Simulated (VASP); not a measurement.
Wanted: the native input for a VASP 6.6.1 run.

```
Task                   : single point
Functional             : PBEsol
Potentials or basis    : VASP PAW PBE potentials, release 64 (Th, S)
Cutoff                 : 520 eV
k mesh                 : 10 × 10 × 6
Occupations            : gaussian, width 0.05 eV
Spin                   : no spin polarisation
Dipole correction      : no
Further INCAR settings : ALGO = Normal; EDIFF = 1e-06; NBANDS = 22
```

The structure of Th2S lies in POSCAR:

```
Th2S
1.0
    3.8816479006     -0.0000000001      0.0000000000
   -1.9408239503      3.3616056905      0.0000000000
    0.0000000000      0.0000000000      6.4761561461
Th S
2 1
Direct
    0.3333333333      0.6666666667      0.2647825043
    0.6666666667      0.3333333333      0.7352174957
    0.0000000000      0.0000000000      0.0000000000
```

One way to write it, as run:

INCAR

```
SYSTEM = Th2S
PREC = Accurate
ENCUT = 520
EDIFF = 1E-6
ISMEAR = 0
SIGMA = 0.05
LREAL = .False.
LASPH = .True.
NELM = 100
ALGO = Normal
ISIF = 2
LWAVE = .False.
LCHARG = .False.
GGA = PS
NBANDS = 22
```

KPOINTS

```
regular mesh
0
Gamma
  10 10 6
  0 0 0
```

Potentials or basis: VASP PAW PBE potentials, release 64 (Th, S).

The run is started by

```bash
$ cat potpaw_PBE.64/Th/POTCAR potpaw_PBE.64/S/POTCAR > POTCAR
$ mpirun -np 1 vasp_std > vasp.out
```

Results of the run:

```yaml
Pressure: -0.3 GPa
Largest_force: 0.012 eV/Å
Band_gap_on_the_k_mesh: zero (bands 15 and 16 overlap by 0.61 eV)
```

Caveat: the PAW data sets were made with another functional, which shifts forces and pressure a little; spin-orbit coupling is left out, which moves the levels of the heavy elements.

Run time: 2.3 min on 1 thread of Intel(R) Xeon(R) Platinum 8488C (Sapphire Rapids), with other jobs on the host, peak memory 0.29 GiB.
